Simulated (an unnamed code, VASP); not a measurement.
Two plane-wave programs on Al2SbP

POSCAR

```
Al2SbP
1.0
    4.1137897787      0.0000000000      0.0000000000
    0.0000000000      4.1137897787      0.0000000000
    0.0000000000      0.0000000000      5.8979471652
P Al Sb
1 2 1
Direct
    0.0000000000      0.0000000000      0.0000000000
    0.0000000000      0.5000000000      0.7772076669
    0.5000000000      0.0000000000      0.2227923331
    0.5000000000      0.5000000000      0.5000000000
```

File INCAR.step1:

```
  ALGO = Normal
  EDIFF = 1E-4
  ENCUT = 520
  GGA = PE
  ISMEAR = 0
  LASPH = True
  LCHARG = False
  LREAL = False
  LWAVE = True
  NBANDS = 16
  NELM = 100
  PREC = Accurate
  SIGMA = 0.01
```

File INCAR.step2:

```
  ALGO = Normal
  EDIFF = 1E-7
  ENCUT = 520
  ISIF = 2
  ISMEAR = 0
  ISTART = 1
  LASPH = True
  LCHARG = False
  LMIXTAU = True
  LREAL = False
  LWAVE = False
  METAGGA = R2SCAN
  NBANDS = 16
  NELM = 100
  PREC = Accurate
  SIGMA = 0.01
```

KPOINTS

```
k-points
0
Gamma
  6 6 4
```

Input for the unnamed code:

```yaml
crystal:
  lattice:
    - [4.1137897787, 0.0, 0.0]
    - [0.0, 4.1137897787, 0.0]
    - [0.0, 0.0, 5.8979471652]
  atoms:
    - { symbol: P, position: [0.0, 0.0, 0.0] }
    - { symbol: Al, position: [0.0, 0.5, 0.7772076669] }
    - { symbol: Sb, position: [0.5, 0.5, 0.5] }
    - { symbol: Al, position: [0.5, 0.0, 0.2227923331] }
kpoints:
  mp_grid: { grid: [6, 6, 4] }
  band_path:
    path:
      - [0.0, 0.0, 0.0]
      - [0.0, 0.5, 0.0]
      - [0.5, 0.5, 0.0]
      - [0.0, 0.0, 0.5]
      - [0.0, 0.5, 0.5]
      - [0.5, 0.5, 0.5]
    npoints: 1
hamiltonian:
  xc: r2scan
scf:
  occupations: { method: fixed }
  n_extra_bands: 5
output:
  forces: true
  stress: true
  eigenvalues: true
```

Change from the starting cell: uniaxial_z strain +1.1%.

Alike in both runs: task single point; functional r2SCAN; k mesh 6 × 6 × 4; no spin polarisation.

|  | VASP | unnamed code |
| --- | --- | --- |
| version | VASP 6.6.1 | unnamed code |
| potentials or method | VASP PAW PBE potentials, release 64 (P, Al, Sb) | plane waves, PAW |
| plane-wave cutoff (eV) | 520 | 500 |
| occupations | gaussian, width 0.01 eV | fixed |
| valence electrons in the cell | 16 | 26 |

```tsv
	VASP	unnamed code	unnamed code less VASP
gap on the k mesh at the Fermi level (eV)	0.95	0.95	+0.006
pressure (GPa)	-0.7	-0.8	-0.02
rms of the force components (eV/Å)	0.020	0.000	-0.0201
```

VASP's potentials were made for PBE, not for r2SCAN. VASP's potentials hold 16 valence electrons a cell and the unnamed code's 26, so a difference there can come from the potentials and not from the codes.

Neither program's run includes spin-orbit coupling.

Cost of the runs:

|  | unnamed code | VASP |
| --- | --- | --- |
| wall time | 5.3 s | not given |
| run on | 4 threads | 1 core |
| processor | not recorded | AMD EPYC 9R45 (Zen 5) |
| launch command | `dft run input.yaml --threads 4 --pin off --max-ram 3686MiB --backend cpu --events-out ev --progress --plain --runs-dir out` | `mpirun -np 1 vasp_std > vasp.out` |

Each run was timed once on a shared host, so it is rough. A time includes anything else that the run computed. The unnamed code was a development build. These times show the scale of the cost.
